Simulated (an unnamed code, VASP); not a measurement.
One calculation of Mg2I, two programs

```xyz
3
Lattice="0.0000 3.3930 3.3930 3.3930 0.0000 3.3930 3.3930 3.3930 0.0000" Properties=species:S:1:pos:R:3 pbc="T T T"
Mg    1.6965    1.6965    1.6965
Mg    5.0895    5.0895    5.0895
I     0.0000    0.0000    0.0000
```

Alike in both runs: task relaxation of cell and atoms; functional PBE; k mesh 4 × 4 × 4; occupations gaussian, width 0.1 eV; no spin polarisation.

```csv
,VASP,unnamed code
version,VASP 6.6.1,unnamed code
potentials or method,"VASP PAW PBE potentials, release 64 (Mg, I), cutoff 600 eV","scalar-relativistic, plane waves, PAW"
valence electrons in the cell,11,37
```

The unnamed code gave:

| Item | Value |
| --- | --- |
| gap on the k mesh at the Fermi level, each at its own relaxed structure (eV) | none |
| relaxed volume (Å³/atom) | 39.02 |
| relaxed length of the cell vector where the two differ most in proportion (Å) | 5.491 |

Q: What did VASP give for the same quantities?

A: gap on the k mesh at the Fermi level, each at its own relaxed structure (eV): none; relaxed volume (Å³/atom): 39.30; relaxed length of the cell vector where the two differ most in proportion (Å): 5.504.

A gap of «none» marks a metal or a gap that the smearing closes. VASP's potentials hold 11 valence electrons a cell and the unnamed code's 37, so a difference there can come from the potentials and not from the codes.

The k mesh is coarse, so the values compare programs but aren't converged. Neither program's run includes spin-orbit coupling. Noted on VASP's run: the volume moved by over 15 %.

Time and hardware:

- unnamed code: 11 s of wall time on 1 thread of an Arm Neoverse V2, started by `dft run input.yaml --threads 1 --pin off --max-ram 2560MiB --backend cpu --events-out ev --progress --plain --runs-dir out`.

Each run was timed once on a host shared with other jobs, which can slow it. The unnamed code's time covers its whole relaxation, of 8 steps. The unnamed code was a development build.
